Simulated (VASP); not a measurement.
Write the native input for VASP 6.6.1 that does the following.

```yaml
Task: single point
Functional: PBE
Potentials_or_basis: VASP PAW PBE potentials, release 64 (Hf_pv, F)
Cutoff: 520 eV
k_mesh: 12 × 12 × 4
Occupations: gaussian, width 0.1 eV
Spin: no spin polarisation
Dipole_correction: no
Further_INCAR_settings: ALGO = Fast; EDIFF = 1e-06; NBANDS = 38
```

The structure of Hf5F lies in POSCAR:

```
Hf5F
1.0
    3.1176740219      0.0000000000      0.0000000000
    0.0000000000      3.1176740219      0.0000000000
    0.0000000000      0.0000000000     12.5584728309
Hf F
5 1
Direct
    0.5000000000      0.5000000000      0.3136434329
    0.5000000000      0.5000000000      0.6863565671
    0.0000000000      0.0000000000      0.1435463767
    0.0000000000      0.0000000000      0.8564536233
    0.0000000000      0.0000000000      0.5000000000
    0.5000000000      0.5000000000      0.0000000000
```

The cell was generated, and may not be a known phase.

The input as run:

INCAR

```
  ALGO = Fast
  EDIFF = 1E-6
  ENCUT = 520
  GGA = PE
  ISIF = 2
  ISMEAR = 0
  LASPH = True
  LCHARG = False
  LREAL = False
  LWAVE = False
  NBANDS = 38
  NELM = 100
  PREC = Accurate
  SIGMA = 0.1
```

KPOINTS

```
k-points
0
Gamma
  12 12 4
```

Potentials or basis: VASP PAW PBE potentials, release 64 (Hf_pv, F).

Command:

```console
$ cat potpaw_PBE.64/Hf_pv/POTCAR potpaw_PBE.64/F/POTCAR > POTCAR
$ mpirun -np 1 vasp_std > vasp.out
```

Results of the run:

- Pressure: -0.6 GPa
- Largest force: 0.023 eV/Å
- Band gap on the k mesh: zero (an odd number of electrons rules out a gap without spin polarisation)

Caveat: spin-orbit coupling is left out, which moves the levels of the heavy elements.

Wall time 14 min on 1 thread of Oxide Virtual Turin-like Processor, on a shared host, peak memory 0.4 GiB.
